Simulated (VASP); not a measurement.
# AlN: single point with PBE-based screened hybrid with 50 % exact exchange

AlN:

```
CELL_PARAMETERS angstrom
3.10669 0.00000 0.00000
-1.55335 2.69048 0.00000
0.00000 0.00000 4.97859
ATOMIC_POSITIONS crystal
Al 0.33333 0.66667 0.99920
Al 0.66667 0.33333 0.49920
N 0.33333 0.66667 0.38080
N 0.66667 0.33333 0.88080
```

| Quantity | Value |
| --- | --- |
| Program | VASP 6.6.1 |
| Task | single point |
| Functional | PBE-based screened hybrid with 50 % exact exchange |
| Potentials or basis | VASP PAW PBE potentials, release 64 (Al, N) |
| Cutoff | 520 eV |
| k mesh | 6 × 6 × 2 |
| Occupations | gaussian, width 0.01 eV |
| Spin | no spin polarisation |

* Pressure: -6.4 GPa
* Largest force: 0.007 eV/Å
* Band gap on the k mesh: 7.72 eV

Forces in eV/Å, atoms in the order of the input:
```
Al   0.000  0.000 -0.007
Al   0.000  0.000 -0.007
N    0.000  0.000  0.007
N    0.000  0.000  0.007
```

Levels at points of the mesh, in eV from the valence-band top:
```tsv
k point	band 5	band 6	band 7	band 8	band 9	band 10	band 11	band 12
(0.00, 0.00, 0.00)	-1.01	-0.21	-0.21	0.00	7.72	10.39	15.14	15.23
(0.50, 0.00, 0.00)	-3.95	-2.48	-2.01	-0.82	9.32	9.34	12.06	14.70
(0.00, 0.00, 0.50)	-0.63	-0.63	-0.63	-0.63	10.24	10.24	14.50	14.50
(0.50, 0.00, 0.50)	-1.74	-1.74	-1.61	-1.61	8.79	8.79	13.13	13.13
```

Wall time 8.7 min on 1 thread of Intel(R) Xeon(R) Platinum 8488C (Sapphire Rapids), on a shared host, peak memory 0.25 GiB.

Caveat: the k points lie up to 0.63 Å⁻¹ apart; the PAW data sets were made with another functional, which shifts forces and pressure a little.
